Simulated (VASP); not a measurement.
Wanted: the native input for a VASP 6.6.1 run.

```
Task                   : single point
Functional             : PBEsol
Potentials or basis    : VASP PAW PBE potentials, release 64 (Cr_pv)
Cutoff                 : 520 eV
k mesh                 : 24 × 24 × 24
Occupations            : gaussian, width 0.15 eV
Spin                   : no spin polarisation
Dipole correction      : no
Further INCAR settings : ALGO = Fast; EDIFF = 1e-06; NBANDS = 12
```

The structure of Cr lies in POSCAR:

```
Cr
1.0
   -1.5140475000      1.5140475000      1.3698525000
    1.5140475000     -1.5140475000      1.3698525000
    1.5140475000      1.5140475000     -1.3698525000
Cr
1
Direct
    0.0000000000      0.0000000000      0.0000000000
```

This cell differs from its parent crystal: strain +0.050 along x and y, -0.050 along z.

These files were run (other wordings do the same):

INCAR

```
PREC = Accurate ; ENCUT = 520
EDIFF = 1E-6 ; ISMEAR = 0
SIGMA = 0.15 ; LREAL = F
LASPH = T ; NELM = 80
ALGO = Fast ; ISIF = 2
LWAVE = F ; LCHARG = T
GGA = PS ; LELF = T
LVHAR = T ; NBANDS = 12
```

KPOINTS

```
regular mesh
0
Gamma
  24 24 24
```

Potentials or basis: VASP PAW PBE potentials, release 64 (Cr_pv).

Launch:

```console
$ cat potpaw_PBE.64/Cr_pv/POTCAR > POTCAR
$ mpirun -np 1 vasp_std > vasp.out
```

It gave:

* Pressure: -25.0 GPa
* Band gap on the k mesh: zero (band 6 reaches 11.84 eV, above the bottom of band 7 at 8.93 eV)

Caveat: the cell differs from its parent crystal (strain +0.050 along x and y, -0.050 along z); the PAW data sets were made with another functional, which shifts forces and pressure a little; the run has no spin polarisation.

Wall time 77 s on 1 thread of Intel(R) Xeon(R) Platinum 8488C (Sapphire Rapids), with other jobs on the host, peak memory 0.25 GiB.
